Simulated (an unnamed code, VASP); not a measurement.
## B5W2: VASP beside the unnamed code

```
B W
1.0
     3.09508    0.00000    0.00000
    -1.54754    2.68042    0.00000
     0.00000    0.00000   27.73987
B W
10 4
Cartesian
  1.5475 0.8935 7.2936
  0.0000 1.7869 7.1229
  0.0000 0.0000 8.1917
  0.0000 0.0000 11.3007
  0.0000 1.7869 11.2983
  0.0000 1.7869 15.0550
  0.0000 0.0000 14.3947
  1.5475 0.8935 15.9198
  1.5475 0.8935 19.0100
  0.0000 0.0000 19.0331
  1.5475 0.8935 9.7379
  1.5475 0.8935 12.8289
  0.0000 1.7869 17.4183
  0.0000 1.7869 20.4220
```

Alike in both runs: functional PBE; k mesh 12 × 12 × 1; occupations gaussian, width 0.1 eV; no spin polarisation.

The unnamed code relaxed the structure, and its values are those at the end. VASP's run is a single point on that final structure, the one shown.

|  | VASP | unnamed code |
| --- | --- | --- |
| version | VASP 6.6.1 | unnamed code |
| potentials or method | VASP PAW PBE potentials, release 64 (B, W_sv) | scalar-relativistic, plane waves, PAW |
| plane-wave cutoff (eV) | 520 | 420 |
| valence electrons in the cell | 86 | 86 |

The unnamed code gave:

| Item | Value |
| --- | --- |
| gap on the k mesh at the Fermi level (eV) | none |
| rms of the force components (eV/Å) | 0.002 |

Which values does VASP return?

gap on the k mesh at the Fermi level (eV): none; rms of the force components (eV/Å): 0.009.

A gap of «none» marks a metal or a gap that the smearing closes. The functional is the same, so the differences come from potentials, cutoffs and numerics. The unnamed code's warnings: xc potential rough in thin density.

Neither program's run includes spin-orbit coupling.

How long it took:

- unnamed code: 5.6 min of wall time on 2 threads of an Arm Neoverse V1, started by `dft run input.yaml --threads 2 --pin off --max-ram 5632MiB --backend cpu --events-out ev --progress --plain --runs-dir out`.

Each run was timed once on a host shared with other jobs, which can slow it. The unnamed code's time covers its whole relaxation, of 17 steps. The unnamed code was a development build.
